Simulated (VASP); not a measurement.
A run of VASP 6.6.1 is set up as follows.

File INCAR:

```
PREC = Accurate
ENCUT = 600
EDIFF = 1E-6
ISMEAR = 0
SIGMA = 0.15
LREAL = False
LASPH = True
NELM = 120
ALGO = Normal
ISIF = 2
LWAVE = False
LCHARG = False
GGA = PE
NBANDS = 46
GGA_COMPAT = False
```

File KPOINTS:

```
Automatic mesh
0
Gamma
  4 4 1
```

POSCAR

```
Ga2PN
1.0
    3.0372371130      0.0000000027      0.0000000000
   -1.5186185588      2.6303244958      0.0000000000
    0.0000000000      0.0000000000     13.6043895711
Ga P N
4 2 2
Direct
    0.3333333333      0.6666666667      0.0933918366
    0.3333333333      0.6666666667      0.4066081634
    0.6666666667      0.3333333333      0.5933918366
    0.6666666667      0.3333333333      0.9066081634
    0.0000000000      0.0000000000      0.2500000000
    0.0000000000      0.0000000000      0.7500000000
    0.0000000000      0.0000000000      0.0000000000
    0.0000000000      0.0000000000      0.5000000000
```

Potentials or basis: VASP PAW PBE potentials, release 64 (Ga_d, P, N).

Run with:

```bash
$ cat potpaw_PBE.64/Ga_d/POTCAR potpaw_PBE.64/P/POTCAR potpaw_PBE.64/N/POTCAR > POTCAR
$ mpirun -np 1 vasp_std > vasp.out
```

(1) What does it give for the pressure?

(2) Predict the band gap on the k mesh.

(3) Predict the largest force.

## Answers

(1) 0.2 GPa.

(2) zero (bands 36 and 37 overlap by 3.54 eV).

(3) 0.042 eV/Å.

Caveat: the k points lie up to 0.60 Å⁻¹ apart, too coarse for converged energies and pressures of a metal.

Run time: the PBE single point behind this (8 atoms in its input) needed 30 s (wall time) on one MPI rank of Intel Xeon (Emerald Rapids). The host was shared with other jobs.
